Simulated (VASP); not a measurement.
# Mg2CdS3 (P-3m1) in VASP: further runs, part 3 of 3

VASP 6.6.1. Earlier steps stand in the parts before.

## (4) Relaxation of cell and atoms, PBE

This run uses another cell than the first one, of 21.47 Å³/atom.

Input file INCAR:

```
ALGO = Normal
EDIFF = 1E-7
EDIFFG = -0.04
ENCUT = 600
GGA = PE
IBRION = 2
ISIF = 3
ISMEAR = 0
LASPH = T
LCHARG = F
LREAL = F
LWAVE = F
NELM = 80
NSW = 90
PREC = Accurate
SIGMA = 0.1
```

Input file KPOINTS:

```
k-points
0
Gamma
  6 6 2
```

Input file POSCAR:

```
Mg2CdS3
1.0
    3.9305976400      0.0000000000      0.0000000000
   -1.9652988200      3.4039974100      0.0000000000
    0.0000000000      0.0000000000      9.6279585900
Mg Cd S
2 1 3
Direct
    0.6666666700      0.3333333300      0.8333333300
    0.3333333300      0.6666666700      0.1666666700
    0.0000000000      0.0000000000      0.5000000000
    0.3333333300      0.6666666700      0.6666666700
    0.6666666700      0.3333333300      0.3333333300
    0.0000000000      0.0000000000      0.0000000000
```

Potentials or basis: VASP PAW PBE potentials, release 64 (Mg, Cd, S).

Launch:

```
$ cat potpaw_PBE.64/Mg/POTCAR potpaw_PBE.64/Cd/POTCAR potpaw_PBE.64/S/POTCAR > POTCAR
$ mpirun -np 1 vasp_std > vasp.out
```

OUTCAR:

```text
EDIFF = 1E-7
   EDIFFG = -0.04
   ENCUT = 600
   GGA = PE
   IBRION = 2
   ISIF = 3
   ISMEAR = 0
   LASPH = T
   LREAL = F
   NELM = 80
   NSW = 90
   PREC = Accurate

 ion  position               nearest neighbor table
   1  0.667  0.333  0.833-   4 2.78   4 2.78   6 2.78   4 2.78   6 2.78   6 2.78
   2  0.333  0.667  0.167-   5 2.78   5 2.78   6 2.78   5 2.78   6 2.78   6 2.78
   3  0.000  0.000  0.500-   4 2.78   5 2.78   5 2.78   4 2.78   5 2.78   4 2.78
   4  0.333  0.667  0.667-   1 2.78   1 2.78   3 2.78   1 2.78   3 2.78   3 2.78
   5  0.667  0.333  0.333-   2 2.78   2 2.78   3 2.78   2 2.78   3 2.78   3 2.78
   6  0.000  0.000  0.000-   1 2.78   2 2.78   1 2.78   2 2.78   1 2.78   2 2.78

  LATTYP: Found a hexagonal cell.
 ALAT       =     3.9305976400
 C/A-ratio  =     2.4494897397

  Lattice vectors:

 A1 = (   3.9305976400,   0.0000000000,   0.0000000000)
 A2 = (  -1.9652988200,   3.4039974100,   0.0000000000)
 A3 = (   0.0000000000,   0.0000000000,   9.6279585900)

Analysis of symmetry for initial positions (statically):
=====================================================================
 Subroutine PRICEL returns:
 Original cell was already a primitive cell.

 Routine SETGRP: Setting up the symmetry group for a
 hexagonal supercell.

 Subroutine GETGRP returns: Found 12 space group operations
 (whereof 12 operations were pure point group operations)
 out of a pool of 24 trial point group operations.

The static configuration has the point symmetry D_3d.

Analysis of symmetry for dynamics (positions and initial velocities):
=====================================================================
 Subroutine PRICEL returns:
 Original cell was already a primitive cell.

 Routine SETGRP: Setting up the symmetry group for a
 hexagonal supercell.

 Subroutine GETGRP returns: Found 12 space group operations
 (whereof 12 operations were pure point group operations)
 out of a pool of 24 trial point group operations.

The dynamic configuration has the point symmetry D_3d.

 Subroutine INISYM returns: Found 12 space group operations
[... 105 lines left out ...]
   NELECT =      34.0000    total number of electrons
   NUPDOWN=      -1.0000    fix difference up-down
   EMIN   =  10.00;   EMAX   =-10.00  energy-range for DOS
   EFERMI =   0.00;   METHOD = LEGACY
   ISMEAR =     0;   SIGMA  =   0.10  broadening in eV -4-tet -1-fermi 0-gaus
   EFERMI_NEDOS =   21; number of points for ismear=-14 and -15
   IALGO  =     38    algorithm
   IMIX   =      4    mixing-type and parameters
     AMIX     =   0.40;   BMIX     =  1.00
     AMIX_MAG =   1.60;   BMIX_MAG =  1.00
  volume/ion in A,a.u.               =      21.47       144.89
  Fermi-wavevector in a.u.,A,eV,Ry     =   1.050124  1.984446 15.003958  1.102760
  Thomas-Fermi vector in A             =   2.185114
   LORBIT       =      0    0 simple, 1 ext, 2 COOP (PROOUT), +10 PAW based schemes
   GGA     = PE    functional components
   LHFCALC =     F    Hartree Fock is set to
   AEXX    =    0.0000 exact exchange contribution
   IVDW    =     0    specifies the selected vdW correction
   LEPSILON=     F    determine dielectric tensor
   LRPA    =     F    only Hartree local field effects (RPA)
 conjugate gradient relaxation of ions
 non-spin polarized calculation
 Gauss-broadening in eV      SIGMA  =   0.10
  energy-cutoff  :      600.00
  volume of cell :      128.82
 maximum number of plane-waves:      4341
 NGX is ok and might be reduce to    32

--------------------------------------- Ionic step        1  -------------------------------------------

 number of electron      33.9999998 magnetization

 Free energy of the ion-electron system (eV)
  ---------------------------------------------------
  ext. energy  EPLUGINS =         0.00000000
  ---------------------------------------------------
  free energy    TOTEN  =       -22.33309780 eV

  energy without entropy =      -22.33309780  energy(sigma->0) =      -22.33309780

------------------------ aborting loop because EDIFF is reached ----------------------------------------

  FORCE on cell =-STRESS in cart. coord.  units (eV):
  Direction    XX          YY          ZZ          XY          YZ          ZX
  --------------------------------------------------------------------------------------
  -------------------------------------------------------------------------------------
  Total       -5.5303619     -5.5303619     -5.6518087      0.0000000      0.0000000      0.0000000
  in kB      -68.7831581    -68.7831581    -70.2936369      0.0000000      0.0000000      0.0000000
  external PRESSURE =     -69.2866510 kB  Pullay stress =       0.0000000 kB
[... 267 lines left out ...]
--------------------------------------- Ionic step        8  -------------------------------------------

 number of electron      33.9999999 magnetization

 Free energy of the ion-electron system (eV)
  ---------------------------------------------------
  ext. energy  EPLUGINS =         0.00000000
  ---------------------------------------------------
  free energy    TOTEN  =       -22.78069735 eV

  energy without entropy =      -22.78069735  energy(sigma->0) =      -22.78069735

 E-fermi :   3.7513     XC(G=0):  -9.8873

 val. band max:        3.3183363414   @ k =   0.0000   0.0000   0.5000
 cond. band min:       4.9976066613   @ k =   0.5000  -0.0000   0.0000
 fundamental gap:      1.6792703199
 Fermi energy:         3.7513354893

 k-point     1 :       0.0000    0.0000    0.0000
  band No.  band energies     occupation
      1      -9.3198      2.00000
      2      -8.5289      2.00000
      3      -8.4196      2.00000
      4      -4.2661      2.00000
      5      -4.2661      2.00000
      6      -4.2274      2.00000
[... 358 lines left out ...]
  FREE ENERGIE OF THE ION-ELECTRON SYSTEM (eV)
  ---------------------------------------------------
  free  energy   TOTEN  =       -22.7806973520 eV

  energy  without entropy=      -22.7806973520  energy(sigma->0) =      -22.78069735

 reached required accuracy - stopping structural energy minimisation
```

OSZICAR:

```text
N       E                     dE             d eps       ncg     rms          rms(c)
DAV:   1     0.200054496050E+03    0.20005E+03   -0.15981E+04   588   0.155E+03
DAV:   2    -0.891026215353E+01   -0.20896E+03   -0.20120E+03   738   0.292E+02
DAV:   3    -0.237950564513E+02   -0.14885E+02   -0.14804E+02   693   0.748E+01
[... 89 lines left out ...]
DAV:   5    -0.227806938757E+02    0.30983E-04   -0.12852E-04   727   0.112E-01    0.284E-02
DAV:   6    -0.227806980986E+02   -0.42229E-05   -0.12804E-05   698   0.328E-02    0.755E-03
DAV:   7    -0.227806975945E+02    0.50409E-06   -0.49287E-07   621   0.579E-03    0.357E-03
DAV:   8    -0.227806973554E+02    0.23913E-06   -0.13748E-07   377   0.227E-03    0.177E-03
DAV:   9    -0.227806973520E+02    0.33829E-08   -0.44393E-08   364   0.160E-03
   8 F= -.22780697E+02 E0= -.22780697E+02  d E =-.513632E-03
```

Run time: 5.9 min. Hardware: 1 thread of Oxide Virtual Turin-like, shared host; peak memory 0.27 GiB.

What came out:

* Free energy: -22.7807 eV
* Relaxed volume: 18.83 Å³/atom
* Relaxed cell: a = 3.761 Å, b = 3.761 Å, c = 9.225 Å, α = 90.00°, β = 90.00°, γ = 120.00°
* Space group after relaxing (to 0.1 Å): P-3m1 (No. 164)
* Energy gained by relaxing: 74.6 meV/atom
* Ionic steps: 8
* Pressure after relaxing: 0.2 GPa
* Largest force after relaxing: 0.023 eV/Å
* Band gap on the k mesh: 1.68 eV (least direct gap 2.29 eV)

Forces on the atoms (eV/Å):
```
Mg   0.000  0.000 -0.021
Mg   0.000  0.000  0.021
Cd   0.000  0.000  0.000
S    0.000  0.000  0.023
S    0.000  0.000 -0.023
S    0.000  0.000  0.000
```

Step by step:
| step | energy change (eV) | largest force (eV/Å) | pressure (GPa) | volume (Å³) |
| --- | --- | --- | --- | --- |
| 1 | 0.0000 | 0.5317 | -6.93 | 128.82 |
| 2 | -0.3851 | 0.6405 | 1.07 | 112.27 |
| 3 | -0.3876 | 0.6326 | 0.36 | 113.32 |
| 4 | -0.4207 | 0.3716 | 0.27 | 113.17 |
| 5 | -0.4411 | 0.2382 | 0.23 | 112.95 |
| 6 | -0.4466 | 0.0940 | -0.16 | 113.50 |
| 7 | -0.4471 | 0.0333 | -0.32 | 113.73 |
| 8 | -0.4476 | 0.0230 | 0.16 | 113.00 |

Final structure:
```cif
data_structure
_symmetry_space_group_name_H-M 'P 1'
_symmetry_Int_Tables_number 1
_cell_length_a 3.7608
_cell_length_b 3.7608
_cell_length_c 9.2253
_cell_angle_alpha 90.000
_cell_angle_beta 90.000
_cell_angle_gamma 120.000
_cell_volume 113.00
loop_
_atom_site_label
_atom_site_type_symbol
_atom_site_fract_x
_atom_site_fract_y
_atom_site_fract_z
_atom_site_occupancy
Mg1 Mg 0.66667 0.33333 0.83839 1
Mg2 Mg 0.33333 0.66667 0.16161 1
Cd1 Cd 0.00000 0.00000 0.50000 1
S1 S 0.33333 0.66667 0.67848 1
S2 S 0.66667 0.33333 0.32152 1
S3 S 0.00000 0.00000 0.00000 1
```

## (5) Single point, PBE

This run uses another cell than the first one, of 18.88 Å³/atom.

Input file INCAR:

```
  PREC = Accurate
  ENCUT = 520
  EDIFF = 1E-6
  ISMEAR = 0
  SIGMA = 0.02
  LREAL = False
  LASPH = True
  NELM = 80
  ALGO = Normal
  ISIF = 2
  LWAVE = False
  LCHARG = False
  GGA = PE
  NBANDS = 26
```

Input file KPOINTS:

```
regular mesh
0
Gamma
  12 12 4
```

Input file POSCAR:

```
Mg2CdS3
1.0
    3.7640499906      0.0000000000      0.0000000000
   -1.8820249953      3.2597629129      0.0000000000
    0.0000000000      0.0000000000      9.2328716518
Mg Cd S
2 1 3
Direct
    0.6666666667      0.3333333333      0.8379347934
    0.3333333333      0.6666666667      0.1620652066
    0.0000000000      0.0000000000      0.5000000000
    0.3333333333      0.6666666667      0.6779025152
    0.6666666667      0.3333333333      0.3220974848
    0.0000000000      0.0000000000      0.0000000000
```

Launch:

```
$ cat potpaw_PBE.64/Mg/POTCAR potpaw_PBE.64/Cd/POTCAR potpaw_PBE.64/S/POTCAR > POTCAR
$ mpirun -np 1 vasp_std > vasp.out
```

Wall time 3.5 min (1 thread of Oxide Virtual Turin-like, shared host); peak memory 0.31 GiB.

The run converged. Its results:

* Free energy: -22.7839 eV
* Pressure: 0.0 GPa
* Largest force: 0.051 eV/Å
* Band gap on the k mesh: 1.68 eV (least direct gap 2.29 eV)

Forces on the atoms (eV/Å):
```
Mg   0.000  0.000  0.003
Mg   0.000  0.000 -0.003
Cd   0.000  0.000  0.000
S    0.000  0.000  0.051
S    0.000  0.000 -0.051
S    0.000  0.000  0.000
```

Levels at points of the mesh, in eV from the valence-band top:
```csv
k point,band 14,band 15,band 16,band 17,band 18,band 19,band 20,band 21
"(0.00, 0.00, 0.00)",-0.26,-0.26,-0.10,-0.10,2.44,4.33,4.43,7.00
"(0.50, 0.00, 0.00)",-1.59,-1.16,-1.02,-0.61,1.68,4.39,4.66,5.23
"(0.00, 0.00, 0.50)",-0.45,-0.45,0.00,0.00,3.54,4.09,4.25,6.54
"(0.50, 0.00, 0.50)",-1.54,-1.52,-0.35,-0.31,2.42,3.33,4.10,5.56
```

A k mesh can miss the band edges.

## (6) Relaxation of cell and atoms, PBE

Input file INCAR:

```
SYSTEM = Mg2CdS3
  PREC = Accurate
  ENCUT = 600
  EDIFF = 1E-7
  ISMEAR = 0
  SIGMA = 0.02
  LREAL = .FALSE.
  LASPH = .TRUE.
  NELM = 80
  ALGO = Normal
  ISIF = 3
  LWAVE = .FALSE.
  LCHARG = .FALSE.
  GGA = PE
  IBRION = 2
  NSW = 100
  EDIFFG = -0.01
```

Input file KPOINTS:

```
Automatic mesh
0
G
  12 12 4
  0 0 0
```

Input file POSCAR:

```
Mg2CdS3
1.0
    3.7690887118      0.0000000000      0.0000000000
   -1.8845443559      3.2641265736      0.0000000000
    0.0000000000      0.0000000000      9.2267705405
Mg Cd S
2 1 3
Direct
    0.6666666667      0.3333333333      0.8381162657
    0.3333333333      0.6666666667      0.1618837343
    0.0000000000      0.0000000000      0.5000000000
    0.3333333333      0.6666666667      0.6783877692
    0.6666666667      0.3333333333      0.3216122308
    0.0000000000      0.0000000000      0.0000000000
```

Potentials or basis: VASP PAW PBE potentials, release 64 (Mg, Cd, S).

Launch:

```
$ cat potpaw_PBE.64/Mg/POTCAR potpaw_PBE.64/Cd/POTCAR potpaw_PBE.64/S/POTCAR > POTCAR
$ mpirun -np 1 vasp_std > vasp.out
```

Run time: 9.2 min. Hardware: 1 thread of Oxide Virtual Turin-like, shared host; peak memory 0.37 GiB.

Results (log left out):

```yaml
Free_energy: -22.7849 eV
Relaxed_volume: 18.86 Å³/atom
Relaxed_cell: a = 3.763 Å, b = 3.763 Å, c = 9.229 Å, α = 90.00°, β = 90.00°, γ = 120.00°
Space_group_after_relaxing_to_0.1_Å: P-3m1 (No. 164)
Energy_gained_by_relaxing: 0.1 meV/atom
Ionic_steps: 4
Pressure_after_relaxing: 0.0 GPa
Largest_force_after_relaxing: 0.007 eV/Å
Band_gap_on_the_k_mesh: 1.68 eV (least direct gap 2.30 eV)
```

Forces on the atoms (eV/Å):
```
Mg   0.000  0.000  0.004
Mg   0.000  0.000 -0.004
Cd   0.000  0.000  0.000
S    0.000  0.000  0.007
S    0.000  0.000 -0.007
S    0.000  0.000  0.000
```

The path:
```tsv
step	energy change (eV)	largest force (eV/Å)	pressure (GPa)	volume (Å³)
1	0.0000	0.0157	-0.19	113.51
2	-0.0003	0.0125	0.05	113.14
3	-0.0003	0.0126	0.03	113.16
4	-0.0003	0.0073	0.02	113.19
```

Final structure:
```cif
data_structure
_symmetry_space_group_name_H-M 'P 1'
_symmetry_Int_Tables_number 1
_cell_length_a 3.7632
_cell_length_b 3.7632
_cell_length_c 9.2291
_cell_angle_alpha 90.000
_cell_angle_beta 90.000
_cell_angle_gamma 120.000
_cell_volume 113.19
loop_
_atom_site_label
_atom_site_type_symbol
_atom_site_fract_x
_atom_site_fract_y
_atom_site_fract_z
_atom_site_occupancy
Mg1 Mg 0.66667 0.33333 0.83813 1
Mg2 Mg 0.33333 0.66667 0.16187 1
Cd1 Cd 0.00000 0.00000 0.50000 1
S1 S 0.33333 0.66667 0.67854 1
S2 S 0.66667 0.33333 0.32146 1
S3 S 0.00000 0.00000 0.00000 1
```

Levels at points of the mesh, in eV from the valence-band top:
```
           k point  band 13  band 14  band 15  band 16  band 17  band 18  band 19  band 20  band 21
(0.00, 0.00, 0.00)    -0.26    -0.25    -0.25    -0.11    -0.11     2.45     4.34     4.43     7.01
(0.50, 0.00, 0.00)    -1.81    -1.58    -1.16    -1.01    -0.62     1.68     4.39     4.67     5.24
(0.00, 0.00, 0.50)    -0.62    -0.45    -0.45     0.00     0.00     3.54     4.10     4.26     6.54
(0.50, 0.00, 0.50)    -2.25    -1.54    -1.52    -0.35    -0.30     2.42     3.34     4.10     5.57
```

A k mesh can miss the band edges.

## (7) The runs side by side

```csv
task,cell,k mesh,cutoff (eV),smearing,gap on the mesh (eV),pressure (GPa),relaxed volume (Å³/atom),largest force (eV/Å)
single point,"a = 3.769, b = 3.769, c = 9.227 Å, angles 90.0, 90.0, 120.0°, 6 atoms, atomic positions A",6 × 6 × 2,520,gaussian 0.1 eV,1.68,-0.2,-,0.02
single point,"a = 3.931, b = 3.931, c = 9.628 Å, angles 90.0, 90.0, 120.0°, 6 atoms, atomic positions B",6 × 6 × 2,520,gaussian 0.1 eV,1.54,-6.9,-,0.53
relaxation of cell and atoms,"relaxed from a = 3.931, b = 3.931, c = 9.628 Å, angles 90.0, 90.0, 120.0°, 6 atoms, atomic positions B",6 × 6 × 2,600,gaussian 0.1 eV,1.68,0.2,18.83,0.02
single point,"a = 3.764, b = 3.764, c = 9.233 Å, angles 90.0, 90.0, 120.0°, 6 atoms, atomic positions C",12 × 12 × 4,520,gaussian 0.02 eV,1.68,0.0,-,0.05
relaxation of cell and atoms,"relaxed from a = 3.769, b = 3.769, c = 9.227 Å, angles 90.0, 90.0, 120.0°, 6 atoms, atomic positions A",12 × 12 × 4,600,gaussian 0.02 eV,1.68,0.0,18.86,0.01
```

Alike in all rows: level PBE; potentials or basis VASP PAW PBE potentials, release 64 (Mg, Cd, S); no spin polarisation.

Caveats: the cell stands under tension (at least some runs).

Absolute energies hang on the potentials; compare differences alone.
